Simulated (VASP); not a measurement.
The system is Ni.

```
Ni
1.0
     0.00000    1.75725    1.75725
     1.75725    0.00000    1.75725
     1.75725    1.75725    0.00000
Ni
1
Cartesian
  0.0000 0.0000 0.0000
```

Base run:

```yaml
Program: VASP 6.6.1
Functional: PBE
Potentials_or_basis: VASP PAW PBE potentials, release 64 (Ni)
Cutoff: 520 eV
k_mesh: 15 × 15 × 15
Occupations: gaussian, width 1 eV
Spin: no spin polarisation
```

Its results: band gap on the k mesh zero (band 5 reaches 9.35 eV, above the bottom of band 6 at 8.39 eV); pressure 4.3 GPa.

**Question.** The run is repeated on the same cell with these changes: occupations from gaussian, width 1 eV to methfessel-paxton, width 0.01 eV. What comes out?

**Answer.** Band gap on the k mesh zero (band 5 reaches 9.38 eV, above the bottom of band 6 at 8.43 eV); pressure -0.8 GPa.

Caveats: the run has no spin polarisation.

Run times: of two timed runs behind this (PBE single point), the shorter took 21 s of wall time and the longer 33 s, on one MPI rank of AMD EPYC 7R13. Launch command: `mpirun -np 1 vasp_std > vasp.out`. The hosts were shared with other jobs, which can slow a run.
